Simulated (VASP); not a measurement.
# TePt (R-3m) in VASP: a series of runs

TePt is run at these levels: PBEsol; tasks: single point.

All numbers are computed with VASP 6.6.1; they aren't measurements. Logs are shortened: lines on timing, memory, paths and dates and some standing lists are left out, and cuts for length are marked.

### Step 1. The cell of the first run

The structure is trigonal, space group R-3m (No. 166). Conventional cell: a = 3.882 Å, b = 3.882 Å, c = 19.575 Å, α = 90.00°, β = 90.00°, γ = 120.00°. Pt (site symmetry 3m) has 6 Te at 2.54 to 3.47 Å and 3 Pt at 2.67 Å within 3.5 Å. Te (site symmetry 3m) has 6 Pt at 2.54 to 3.47 Å and 3 Te at 3.50 Å within 3.6 Å.

### Step 2. Single point, PBEsol (21.29 Å³/atom)

Input file INCAR:

```
SYSTEM = TePt
ALGO = Normal
EDIFF = 1E-6
ENCUT = 520
GGA = PS
ISIF = 2
ISMEAR = -1
LASPH = .TRUE.
LCHARG = .FALSE.
LREAL = .FALSE.
LWAVE = .FALSE.
NBANDS = 24
NELM = 100
PREC = Accurate
SIGMA = 0.05
```

Input file KPOINTS:

```
k-points
0
G
  8 8 8
  0 0 0
```

Input file POSCAR:

```
TePt
1.0
    1.9411146507      1.1207030661      6.5250558655
   -1.9411146507      1.1207030661      6.5250558655
    0.0000000000     -2.2414061323      6.5250558655
Pt Te
2 2
Direct
    0.1296666667      0.1296666667      0.1296666667
    0.8703333333      0.8703333333      0.8703333333
    0.4020000000      0.4020000000      0.4020000000
    0.5980000000      0.5980000000      0.5980000000
```

Potentials or basis: VASP PAW PBE potentials, release 64 (Pt, Te).

Launch:

```sh
$ cat potpaw_PBE.64/Pt/POTCAR potpaw_PBE.64/Te/POTCAR > POTCAR
$ mpirun -np 1 vasp_std > vasp.out
```

OUTCAR:

```text
SYSTEM = TePt
   EDIFF = 1E-6
   ENCUT = 520
   GGA = PS
   ISIF = 2
   ISMEAR = -1
   LASPH = .TRUE.
   LREAL = .FALSE.
   NELM = 100
   PREC = Accurate

 ion  position               nearest neighbor table
   1  0.130  0.130  0.130-   3 2.54   3 2.54   3 2.54   2 2.67   2 2.67   2 2.67   4 3.47   4 3.47
                             4 3.47
   2  0.870  0.870  0.870-   4 2.54   4 2.54   4 2.54   1 2.67   1 2.67   1 2.67   3 3.47   3 3.47
                             3 3.47
   3  0.402  0.402  0.402-   1 2.54   1 2.54   1 2.54   2 3.47   2 3.47   2 3.47   4 3.50   4 3.50
                             4 3.50
   4  0.598  0.598  0.598-   2 2.54   2 2.54   2 2.54   1 3.47   1 3.47   1 3.47   3 3.50   3 3.50
                             3 3.50

  LATTYP: Found a trigonal (rhomboedric) cell.
 ALAT       =     6.8992938405
 COS(alpha) =     0.8416846276

  Lattice vectors:

 A1 = (   1.9411146507,   1.1207030661,   6.5250558655)
 A2 = (  -1.9411146507,   1.1207030661,   6.5250558655)
 A3 = (   0.0000000000,  -2.2414061323,   6.5250558655)

Analysis of symmetry for initial positions (statically):
=====================================================================
 Subroutine PRICEL returns:
 Original cell was already a primitive cell.

 Routine SETGRP: Setting up the symmetry group for a
 trigonal (rhombohedral) supercell.

 Subroutine GETGRP returns: Found 12 space group operations
 (whereof 12 operations were pure point group operations)
 out of a pool of 12 trial point group operations.

The static configuration has the point symmetry D_3d.

Analysis of symmetry for dynamics (positions and initial velocities):
=====================================================================
 Subroutine PRICEL returns:
 Original cell was already a primitive cell.

 Routine SETGRP: Setting up the symmetry group for a
 trigonal (rhombohedral) supercell.

 Subroutine GETGRP returns: Found 12 space group operations
 (whereof 12 operations were pure point group operations)
 out of a pool of 12 trial point group operations.

The dynamic configuration has the point symmetry D_3d.

 Subroutine INISYM returns: Found 12 space group operations
 (whereof 12 operations are pure point group operations),
 and found     1 'primitive' translations

----------------------------------------------------------------------------------------

                                     Primitive cell

  volume of cell :      85.1682

  direct lattice vectors                    reciprocal lattice vectors
     1.941114651  1.120703066  6.525055865     0.257583961  0.148716169  0.051085131
    -1.941114651  1.120703066  6.525055865    -0.257583961  0.148716169  0.051085131
     0.000000000 -2.241406132  6.525055865     0.000000000 -0.297432338  0.051085131

  length of vectors
     6.899293840  6.899293840  6.899293841     0.301787485  0.301787485  0.301787485

  position of ions in fractional coordinates (direct lattice)
     0.129666667  0.129666667  0.129666667
     0.870333333  0.870333333  0.870333333
     0.402000000  0.402000000  0.402000000
     0.598000000  0.598000000  0.598000000

  ion indices of the primitive-cell ions
   primitive index   ion index
                 1           1
                 2           2
                 3           3
                 4           4

----------------------------------------------------------------------------------------

 KPOINTS: k-points

Automatic generation of k-mesh.
 Grid dimensions read from file:
 generate k-points for:    8    8    8

 Generating k-lattice:

  Cartesian coordinates                     Fractional coordinates (reciprocal lattice)
     0.032197995  0.018589521  0.006385641     0.125000000  0.000000000  0.000000000
    -0.032197995  0.018589521  0.006385641     0.000000000  0.125000000  0.000000000
     0.000000000 -0.037179042  0.006385641     0.000000000  0.000000000  0.125000000

  Length of vectors
     0.037723436  0.037723436  0.037723436

  Shift w.r.t. Gamma in fractional coordinates (k-lattice)
     0.000000000  0.000000000  0.000000000

 Subroutine IBZKPT returns following result:
 ===========================================

 Found     65 irreducible k-points:

 Following reciprocal coordinates:
            Coordinates               Weight
  0.000000  0.000000  0.000000      1.000000
  0.125000  0.000000 -0.000000      6.000000
  0.250000  0.000000 -0.000000      6.000000
  0.375000 -0.000000 -0.000000      6.000000
  0.500000  0.000000 -0.000000      3.000000
  0.125000  0.125000 -0.000000      6.000000
[... 16 lines left out ...]
  0.250000  0.125000  0.125000      6.000000
  0.375000  0.125000  0.125000      6.000000
 [... further k-points ...]
   k-points           NKPTS =     65   k-points in BZ     NKDIM =     65   number of bands    NBANDS=     24
   number of dos      NEDOS =    301   number of ions     NIONS =      4
   total plane-waves  NPLWV = 157464
   dimension x,y,z NGX =    54 NGY =   54 NGZ =   54
   dimension x,y,z NGXF=   108 NGYF=  108 NGZF=  108
   ions per type =               2   2
   NGX,Y,Z   is equivalent  to a cutoff of  13.01, 13.01, 13.01 a.u.
   NGXF,Y,Z  is equivalent  to a cutoff of  26.02, 26.02, 26.02 a.u.
 SYSTEM =  TePt
   PREC   = accura    normal or accurate (medium, high low for compatibility)
   ISTART =      0    job   : 0-new  1-cont  2-samecut
   ICHARG =      2    charge: 1-file 2-atom 10-const
   ISPIN  =      1    spin polarized calculation?
   LNONCOLLINEAR =      F non collinear calculations
   LSORBIT =      F    spin-orbit coupling
   LASPH  =      T    aspherical Exc in radial PAW
   ENCUT  =  520.0 eV  38.22 Ry    6.18 a.u.  12.83 12.83 12.83*2*pi/ulx,y,z
   NELM   =    100;   NELMIN=  2; NELMDL= -5     # of ELM steps
   EDIFF  = 0.1E-05   stopping-criterion for ELM
   LREAL  =      F    real-space projection
   EDIFFG = 0.1E-04   stopping-criterion for IOM
   NSW    =      0    number of steps for IOM
   IBRION =     -1    ionic relax: 0-MD 1-quasi-New 2-CG
   NFREE  =      0    steps in history (QN), initial steepest desc. (CG)
   ISIF   =      2    stress and relaxation
   ISYM   =      2    0-nonsym 1-usesym 2-fastsym
   POTIM  = 0.5000    time-step for ionic-motion
   TEBEG  =    0.0;   TEEND  =   0.0 temperature during run
   PSTRESS=    0.0 pullay stress
   NELECT =      32.0000    total number of electrons
   NUPDOWN=      -1.0000    fix difference up-down
   EMIN   =  10.00;   EMAX   =-10.00  energy-range for DOS
   EFERMI =   0.00;   METHOD = LEGACY
   ISMEAR =    -1;   SIGMA  =   0.05  broadening in eV -4-tet -1-fermi 0-gaus
   EFERMI_NEDOS =   21; number of points for ismear=-14 and -15
   IALGO  =     38    algorithm
   IMIX   =      4    mixing-type and parameters
     AMIX     =   0.40;   BMIX     =  1.00
     AMIX_MAG =   1.60;   BMIX_MAG =  1.00
  volume/ion in A,a.u.               =      21.29       143.69
  Fermi-wavevector in a.u.,A,eV,Ry     =   1.181315  2.232362 18.987002  1.395505
  Thomas-Fermi vector in A             =   2.317591
   LORBIT       =      0    0 simple, 1 ext, 2 COOP (PROOUT), +10 PAW based schemes
   GGA     = PS    functional components
   LHFCALC =     F    Hartree Fock is set to
   AEXX    =    0.0000 exact exchange contribution
   IVDW    =     0    specifies the selected vdW correction
   LEPSILON=     F    determine dielectric tensor
   LRPA    =     F    only Hartree local field effects (RPA)
 non-spin polarized calculation
  energy-cutoff  :      520.00
  volume of cell :       85.17
 maximum number of plane-waves:      2307
 NGX is ok and might be reduce to    54

 number of electron      32.0000000 magnetization

 Free energy of the ion-electron system (eV)
  ---------------------------------------------------
  ext. energy  EPLUGINS =         0.00000000
  ---------------------------------------------------
  free energy    TOTEN  =       -22.22519497 eV

  energy without entropy =      -22.20968232  energy(sigma->0) =      -22.21743864

 E-fermi :   9.2469     XC(G=0): -11.3485

 val. band max:        9.2363844835   @ k =   0.5000   0.5000   0.3750
 cond. band min:       9.2540224504   @ k =   0.2500   0.1250  -0.0000
 fundamental gap:      0.0176379669
 Fermi energy:         9.2468588875

 k-point     1 :       0.0000    0.0000    0.0000
  band No.  band energies     occupation
      1      -4.6129      2.00000
      2      -2.8636      2.00000
      3       1.9347      2.00000
      4       3.2503      2.00000
      5       3.2503      2.00000
      6       3.9548      2.00000
[... 16 lines left out ...]
     23      15.6742      0.00000
     24      17.0922      0.00000

 k-point     2 :       0.1250    0.0000   -0.0000
  band No.  band energies     occupation
      1      -4.4342      2.00000
      2      -2.8035      2.00000
      3       2.1042      2.00000
      4       3.2887      2.00000
      5       3.3343      2.00000
      6       3.7524      2.00000
[... 16 lines left out ...]
     23      16.1492      0.00000
     24      16.2043      0.00000

 k-point     3 :       0.2500    0.0000   -0.0000
  band No.  band energies     occupation
      1      -3.9527      2.00000
      2      -2.6302      2.00000
      3       2.3998      2.00000
      4       2.9013      2.00000
      5       3.4401      2.00000
      6       3.9346      2.00000
[... 16 lines left out ...]
     23      17.0406      0.00000
     24      17.3503      0.00000

 k-point     4 :       0.3750   -0.0000   -0.0000
  band No.  band energies     occupation
      1      -3.3483      2.00000
      2      -2.4460      2.00000
      3       2.2155      2.00000
      4       2.5275      2.00000
      5       3.6901      2.00000
      6       4.5403      2.00000
[... 16 lines left out ...]
     23      17.7120      0.00000
     24      18.2526      0.00000

 k-point     5 :       0.5000    0.0000   -0.0000
  band No.  band energies     occupation
      1      -3.0020      2.00000
      2      -2.4232      2.00000
      3       2.1488      2.00000
      4       2.3682      2.00000
      5       3.8594      2.00000
      6       4.3991      2.00000
[... 16 lines left out ...]
     23      18.3653      0.00000
     24      18.5385      0.00000

 k-point     6 :       0.1250    0.1250   -0.0000
  band No.  band energies     occupation
      1      -4.4180      2.00000
      2      -2.8393      2.00000
      3       2.1674      2.00000
      4       3.3034      2.00000
      5       3.3096      2.00000
      6       3.7716      2.00000
[... 16 lines left out ...]
     23      16.1840      0.00000
     24      16.5135      0.00000
[... 379 lines left out ...]
 k-point    21 :       0.5000    0.5000   -0.0000
  band No.  band energies     occupation
      1      -2.7666      2.00000
      2      -2.7013      2.00000
      3       2.1216      2.00000
      4       2.8164      2.00000
      5       3.7309      2.00000
      6       3.7681      2.00000
[... 16 lines left out ...]
     23      15.3407      0.00000
     24      16.0672      0.00000

 k-point    22 :       0.1250    0.1250    0.1250
  band No.  band energies     occupation
      1      -4.5663      2.00000
      2      -2.9682      2.00000
      3       2.0963      2.00000
      4       3.2539      2.00000
      5       3.2539      2.00000
      6       3.9460      2.00000
[... 16 lines left out ...]
     23      15.7660      0.00000
     24      17.1542      0.00000

 k-point    23 :       0.2500    0.1250    0.1250
  band No.  band energies     occupation
      1      -4.3612      2.00000
      2      -2.9529      2.00000
      3       2.3147      2.00000
      4       3.2723      2.00000
      5       3.3551      2.00000
      6       3.7335      2.00000
[... 16 lines left out ...]
     23      15.7631      0.00000
     24      16.4319      0.00000

 k-point    24 :       0.3750    0.1250    0.1250
  band No.  band energies     occupation
      1      -3.8738      2.00000
      2      -2.7646      2.00000
      3       2.4933      2.00000
      4       2.8553      2.00000
      5       3.4066      2.00000
      6       4.0823      2.00000
[... 16 lines left out ...]
     23      16.6599      0.00000
     24      17.2376      0.00000

 [... further k-points ...]
[... 5 lines left out ...]
  --------------------------------------------------------------------------------------
  -------------------------------------------------------------------------------------
  Total        5.3024155      5.3024155      3.6794330      0.0000000     -0.0000000      0.0000000
  in kB       99.7486682     99.7486682     69.2172351      0.0000000     -0.0000000      0.0000000
  external PRESSURE =      89.5715238 kB  Pullay stress =       0.0000000 kB

 VOLUME and BASIS-vectors are now :
 -----------------------------------------------------------------------------
  energy-cutoff  :      520.00
  volume of cell :       85.17
      direct lattice vectors                 reciprocal lattice vectors
     1.941114651  1.120703066  6.525055865     0.257583961  0.148716169  0.051085131
    -1.941114651  1.120703066  6.525055865    -0.257583961  0.148716169  0.051085131
     0.000000000 -2.241406132  6.525055865     0.000000000 -0.297432338  0.051085131

 POSITION                                       TOTAL-FORCE (eV/Angst)
 -----------------------------------------------------------------------------------
      0.00000     -0.00000      2.53825         0.000000     -0.000000      0.222245
      0.00000     -0.00000     17.03692         0.000000      0.000000     -0.222245
      0.00000     -0.00000      7.86922         0.000000      0.000000     -0.931167
      0.00000     -0.00000     11.70595         0.000000     -0.000000      0.931167
 -----------------------------------------------------------------------------------
    total drift:                                0.000000     -0.000000      0.000000

  FREE ENERGIE OF THE ION-ELECTRON SYSTEM (eV)
  ---------------------------------------------------
  free  energy   TOTEN  =       -22.2251949655 eV

  energy  without entropy=      -22.2096823185  energy(sigma->0) =      -22.21743864
```

Wall time 5.1 min (1 thread of Intel Xeon Platinum 8488C (Sapphire Rapids), shared host); peak memory 0.44 GiB.

Results:

```yaml
Free_energy: -22.2252 eV
Pressure: 9.0 GPa
Largest_force: 0.931 eV/Å
Band_gap_on_the_k_mesh: zero (bands 16 and 17 overlap by 2.86 eV)
```

Forces in eV/Å, atoms in the order of the input:
```
Pt   0.000  0.000  0.222
Pt   0.000  0.000 -0.222
Te   0.000  0.000 -0.931
Te   0.000  0.000  0.931
```

Stress tensor (GPa, compression positive):
```
9.97 0.00 0.00
0.00 9.97 0.00
0.00 0.00 6.92
```

Caveat: the cell stands under pressure; the PAW data sets were made with another functional, which shifts forces and pressure a little; spin-orbit coupling is left out, which moves the levels of the heavy elements.

(Continued in part 2 of 2.)

The gap in the log of VASP goes by the Fermi energy; the results here count the filled bands.